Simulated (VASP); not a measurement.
# Ag in VASP: single point with PBE

Aim: the single point of Ag with PBE.

All numbers are computed with VASP 6.6.1; they aren't measurements. Logs are shortened: lines on timing, memory, paths and dates and some standing lists are left out, and cuts for length are marked.

## (1) The cell of the first run

The cell holds a slab with vacuum, 5 atoms: a = 2.946 Å, b = 2.946 Å, c = 26.605 Å, α = 90.00°, β = 90.00°, γ = 120.00°.

## (2) Single point, PBE

INCAR reads:

```
SYSTEM = Ag
PREC = Accurate
ENCUT = 400
EDIFF = 1E-6
ISMEAR = 0
SIGMA = 0.1
LREAL = .False.
LASPH = .True.
NELM = 120
ALGO = Normal
ISIF = 2
LWAVE = .False.
LCHARG = .False.
LDIPOL = .True.
IDIPOL = 3
DIPOL = 0.5 0.5 0.499
GGA = PE
NBANDS = 36
GGA_COMPAT = .False.
NELMDL = -8
```

KPOINTS reads:

```
Automatic mesh
0
Gamma
  21 21 1
  0 0 0
```

POSCAR reads:

```
Ag
1.0
    2.9460943300      0.0000000000      0.0000000000
   -1.4730471600      2.5513925300      0.0000000000
    0.0000000000      0.0000000000     26.6049293146
Ag
5
Direct
    0.0000000000      0.0000000000      0.3194896667
    0.6666666660      0.3333333329      0.4097090210
    0.3333333329      0.6666666669      0.4986790778
    0.6666666660      0.3333333329      0.5878043701
    0.3333333329      0.6666666669      0.6779547611
```

Potentials or basis: VASP PAW PBE potentials, release 64 (Ag).

Command:

```bash
$ cat potpaw_PBE.64/Ag/POTCAR > POTCAR
$ mpirun -np 1 vasp_std > vasp.out
```

OUTCAR:

```text
SYSTEM = Ag
   PREC = Accurate
   ENCUT = 400
   EDIFF = 1E-6
   ISMEAR = 0
   LREAL = .False.
   LASPH = .True.
   NELM = 120
   ISIF = 2
   GGA = PE
   NELMDL = -8

 ion  position               nearest neighbor table
   1  0.000  0.000  0.319-   2 2.94   2 2.94   2 2.94
   2  0.667  0.333  0.410-   3 2.91   3 2.91   3 2.91   1 2.94   1 2.94   1 2.94
   3  0.333  0.667  0.499-   2 2.91   2 2.91   2 2.91   4 2.92   4 2.92   4 2.92
   4  0.667  0.333  0.588-   3 2.92   3 2.92   3 2.92   5 2.94   5 2.94   5 2.94
   5  0.333  0.667  0.678-   4 2.94   4 2.94   4 2.94

  LATTYP: Found a hexagonal cell.
 ALAT       =     2.9460943300
 C/A-ratio  =     9.0305761916

  Lattice vectors:

 A1 = (   2.9460943300,   0.0000000000,   0.0000000000)
 A2 = (  -1.4730471600,   2.5513925300,   0.0000000000)
 A3 = (   0.0000000000,   0.0000000000,  26.6049293146)

Analysis of symmetry for initial positions (statically):
=====================================================================
 Subroutine PRICEL returns:
 Original cell was already a primitive cell.

 Routine SETGRP: Setting up the symmetry group for a
 hexagonal supercell.

 Subroutine GETGRP returns: Found  6 space group operations
 (whereof  6 operations were pure point group operations)
 out of a pool of 24 trial point group operations.

The static configuration has the point symmetry C_3v.

Analysis of symmetry for dynamics (positions and initial velocities):
=====================================================================
 Subroutine PRICEL returns:
 Original cell was already a primitive cell.

 Routine SETGRP: Setting up the symmetry group for a
 hexagonal supercell.

 Subroutine GETGRP returns: Found  6 space group operations
 (whereof  6 operations were pure point group operations)
 out of a pool of 24 trial point group operations.

The dynamic configuration has the point symmetry C_3v.

 Subroutine INISYM returns: Found  6 space group operations
 (whereof  6 operations are pure point group operations),
 and found     1 'primitive' translations

----------------------------------------------------------------------------------------

                                     Primitive cell

  volume of cell :     199.9798

  direct lattice vectors                    reciprocal lattice vectors
     2.946094330  0.000000000  0.000000000     0.339432444  0.195971413  0.000000000
    -1.473047160  2.551392530  0.000000000     0.000000000  0.391942827  0.000000000
     0.000000000  0.000000000 26.604929315     0.000000000  0.000000000  0.037587020

  length of vectors
     2.946094330  2.946094326 26.604929315     0.391942826  0.391942827  0.037587020

  position of ions in fractional coordinates (direct lattice)
     0.000000000  0.000000000  0.319489667
     0.666666666  0.333333333  0.409709021
     0.333333333  0.666666667  0.498679078
     0.666666666  0.333333333  0.587804370
     0.333333333  0.666666667  0.677954761

  ion indices of the primitive-cell ions
   primitive index   ion index
                 1           1
                 2           2
                 3           3
                 4           4
                 5           5

----------------------------------------------------------------------------------------

 KPOINTS: Automatic mesh

Automatic generation of k-mesh.
 Grid dimensions read from file:
 generate k-points for:   21   21    1

 Generating k-lattice:

  Cartesian coordinates                     Fractional coordinates (reciprocal lattice)
     0.016163450  0.009331972  0.000000000     0.047619048 -0.000000000  0.000000000
     0.000000000  0.018663944  0.000000000     0.000000000  0.047619048  0.000000000
     0.000000000  0.000000000  0.037587020     0.000000000  0.000000000  1.000000000

  Length of vectors
     0.018663944  0.018663944  0.037587020

  Shift w.r.t. Gamma in fractional coordinates (k-lattice)
     0.000000000  0.000000000  0.000000000

 Subroutine IBZKPT returns following result:
 ===========================================

 Found     48 irreducible k-points:

 Following reciprocal coordinates:
            Coordinates               Weight
  0.000000  0.000000  0.000000      1.000000
  0.047619 -0.000000  0.000000      6.000000
  0.095238  0.000000  0.000000      6.000000
  0.142857  0.000000  0.000000      6.000000
  0.190476  0.000000  0.000000      6.000000
  0.238095  0.000000  0.000000      6.000000
[... 16 lines left out ...]
  0.142857  0.095238  0.000000     12.000000
  0.190476  0.095238  0.000000     12.000000
 [... further k-points ...]
   k-points           NKPTS =     48   k-points in BZ     NKDIM =     48   number of bands    NBANDS=     36
   number of dos      NEDOS =    301   number of ions     NIONS =      5
   total plane-waves  NPLWV =  72000
   dimension x,y,z NGX =    20 NGY =   20 NGZ =  180
   dimension x,y,z NGXF=    40 NGYF=   40 NGZF=  360
   ions per type =               5
   NGX,Y,Z   is equivalent  to a cutoff of  11.29, 11.29, 11.25 a.u.
   NGXF,Y,Z  is equivalent  to a cutoff of  22.57, 22.57, 22.50 a.u.
 SYSTEM =  Ag
   PREC   = accura    normal or accurate (medium, high low for compatibility)
   ISTART =      0    job   : 0-new  1-cont  2-samecut
   ICHARG =      2    charge: 1-file 2-atom 10-const
   ISPIN  =      1    spin polarized calculation?
   LNONCOLLINEAR =      F non collinear calculations
   LSORBIT =      F    spin-orbit coupling
   LASPH  =      T    aspherical Exc in radial PAW
   ENCUT  =  400.0 eV  29.40 Ry    5.42 a.u.   4.80  4.80 43.39*2*pi/ulx,y,z
   NELM   =    120;   NELMIN=  2; NELMDL= -8     # of ELM steps
   EDIFF  = 0.1E-05   stopping-criterion for ELM
   LREAL  =      F    real-space projection
   EDIFFG = 0.1E-04   stopping-criterion for IOM
   NSW    =      0    number of steps for IOM
   IBRION =     -1    ionic relax: 0-MD 1-quasi-New 2-CG
   NFREE  =      0    steps in history (QN), initial steepest desc. (CG)
   ISIF   =      2    stress and relaxation
   ISYM   =      2    0-nonsym 1-usesym 2-fastsym
   POTIM  = 0.5000    time-step for ionic-motion
   TEBEG  =    0.0;   TEEND  =   0.0 temperature during run
   PSTRESS=    0.0 pullay stress
   NELECT =      55.0000    total number of electrons
   NUPDOWN=      -1.0000    fix difference up-down
   EMIN   =  10.00;   EMAX   =-10.00  energy-range for DOS
   EFERMI =   0.00;   METHOD = LEGACY
   ISMEAR =     0;   SIGMA  =   0.10  broadening in eV -4-tet -1-fermi 0-gaus
   EFERMI_NEDOS =   21; number of points for ismear=-14 and -15
   IALGO  =     38    algorithm
   IMIX   =      4    mixing-type and parameters
     AMIX     =   0.40;   BMIX     =  1.00
     AMIX_MAG =   1.60;   BMIX_MAG =  1.00
  volume/ion in A,a.u.               =      40.00       269.91
  Fermi-wavevector in a.u.,A,eV,Ry     =   1.064634  2.011867 15.421467  1.133446
  Thomas-Fermi vector in A             =   2.200159
   LORBIT       =      0    0 simple, 1 ext, 2 COOP (PROOUT), +10 PAW based schemes
   GGA     = PE    functional components
   LHFCALC =     F    Hartree Fock is set to
   AEXX    =    0.0000 exact exchange contribution
   IVDW    =     0    specifies the selected vdW correction
   LEPSILON=     F    determine dielectric tensor
   LRPA    =     F    only Hartree local field effects (RPA)
 non-spin polarized calculation
 Gauss-broadening in eV      SIGMA  =   0.10
  energy-cutoff  :      400.00
  volume of cell :      199.98
 maximum number of plane-waves:      3668
 NGX is ok and might be reduce to    20

 dipolmoment           0.000000      0.000000      0.000016 electrons x Angstroem

 number of electron      55.0000010 magnetization

 dipolmoment           0.000000      0.000000     -0.000090 electrons x Angstroem

 Free energy of the ion-electron system (eV)
  ---------------------------------------------------
  ext. energy  EPLUGINS =         0.00000000
  ---------------------------------------------------
  free energy    TOTEN  =       -12.88939810 eV

  energy without entropy =      -12.87943836  energy(sigma->0) =      -12.88441823

 E-fermi :   1.0364     XC(G=0):  -5.9607

 val. band max:        1.0192728843   @ k =   0.0952   0.0476   0.0000
 cond. band min:       1.0607384443   @ k =   0.3333   0.1905   0.0000
 fundamental gap:      0.0414655599
 Fermi energy:         1.0364305802

 k-point     1 :       0.0000    0.0000    0.0000
  band No.  band energies     occupation
      1      -6.1568      2.00000
      2      -5.4502      2.00000
      3      -5.0537      2.00000
      4      -4.7717      2.00000
      5      -4.7599      2.00000
      6      -3.6042      2.00000
[... 28 lines left out ...]
     35       6.9257      0.00000
     36       7.2069      0.00000

 k-point     2 :       0.0476   -0.0000    0.0000
  band No.  band energies     occupation
      1      -6.0975      2.00000
      2      -5.3934      2.00000
      3      -5.0144      2.00000
      4      -4.7298      2.00000
      5      -4.7110      2.00000
      6      -3.6465      2.00000
[... 28 lines left out ...]
     35       6.9743      0.00000
     36       7.2557      0.00000

 k-point     3 :       0.0952    0.0000    0.0000
  band No.  band energies     occupation
      1      -5.9237      2.00000
      2      -5.2303      2.00000
      3      -4.9051      2.00000
      4      -4.6127      2.00000
      5      -4.5720      2.00000
      6      -3.7155      2.00000
[... 28 lines left out ...]
     35       7.1214      0.00000
     36       7.4025      0.00000
[... 742 lines left out ...]
 k-point    23 :       0.1429    0.0952    0.0000
  band No.  band energies     occupation
      1      -5.1723      2.00000
      2      -4.6252      2.00000
      3      -4.5218      2.00000
      4      -4.2251      2.00000
      5      -4.1339      2.00000
      6      -3.9855      2.00000
[... 28 lines left out ...]
     35       7.8747      0.00000
     36       8.1393      0.00000

 k-point    24 :       0.1905    0.0952    0.0000
  band No.  band energies     occupation
      1      -4.8690      2.00000
      2      -4.5224      2.00000
      3      -4.4600      2.00000
      4      -4.2188      2.00000
      5      -4.1422      2.00000
      6      -3.9555      2.00000
[... 28 lines left out ...]
     35       8.3307      0.00000
     36       8.5816      0.00000

 [... further k-points ...]

------------------------ aborting loop because EDIFF is reached ----------------------------------------

 vacuum level on the upper side and lower side of the slab       (xc-potential included)        -0.161        -0.160

  FORCE on cell =-STRESS in cart. coord.  units (eV):
  Direction    XX          YY          ZZ          XY          YZ          ZX
  --------------------------------------------------------------------------------------
  -------------------------------------------------------------------------------------
  Total       -1.5734489     -1.5734489     -0.3212881     -0.0000000      0.0000000     -0.0000000
  in kB      -12.6059964    -12.6059963     -2.5740629     -0.0000000      0.0000000     -0.0000000
  external PRESSURE =      -9.2620185 kB  Pullay stress =       0.0000000 kB

 VOLUME and BASIS-vectors are now :
 -----------------------------------------------------------------------------
  energy-cutoff  :      400.00
  volume of cell :      199.98
      direct lattice vectors                 reciprocal lattice vectors
     2.946094330  0.000000000  0.000000000     0.339432444  0.195971413  0.000000000
    -1.473047160  2.551392530  0.000000000     0.000000000  0.391942827  0.000000000
     0.000000000  0.000000000 26.604929315     0.000000000  0.000000000  0.037587020

 POSITION                                       TOTAL-FORCE (eV/Angst)
 -----------------------------------------------------------------------------------
      0.00000      0.00000      8.50000         0.000000      0.000000      0.066763
      1.47305      0.85046     10.90028        -0.000000      0.000000     -0.108304
      0.00000      1.70093     13.26732        -0.000000      0.000000     -0.000357
      1.47305      0.85046     15.63849         0.000000     -0.000000      0.091895
      0.00000      1.70093     18.03694         0.000000      0.000000     -0.049997
 -----------------------------------------------------------------------------------
    total drift:                                0.000002      0.000000     -0.000048

  FREE ENERGIE OF THE ION-ELECTRON SYSTEM (eV)
  ---------------------------------------------------
  free  energy   TOTEN  =       -12.8893981046 eV

  energy  without entropy=      -12.8794383620  energy(sigma->0) =      -12.88441823

 vacuum level on the upper side and lower side of the slab         5.399         5.399
```

Wall time 5.4 min (1 thread of Intel Xeon 8481C, shared host); peak memory 0.34 GiB.

Results:

* Free energy: -12.8894 eV
* Largest force: 0.108 eV/Å
* Band gap on the k mesh: zero (an odd number of electrons rules out a gap without spin polarisation)

Forces in eV/Å, atoms in the order of the input:
```
Ag   0.000  0.000  0.067
Ag   0.000  0.000 -0.108
Ag   0.000  0.000  0.000
Ag   0.000  0.000  0.092
Ag   0.000  0.000 -0.050
```

Levels at points of the mesh, in eV from the Fermi level:
| k point | band 24 | band 25 | band 26 | band 27 | band 28 | band 29 | band 30 | band 31 | band 32 | band 33 |
| --- | --- | --- | --- | --- | --- | --- | --- | --- | --- | --- |
| (0.00, 0.00, 0.00) | -3.36 | -3.12 | -3.12 | -3.04 | -3.04 | -2.62 | -0.59 | 0.33 | 3.96 | 4.35 |

The gap in the log of VASP goes by the Fermi energy; the results here count the filled bands.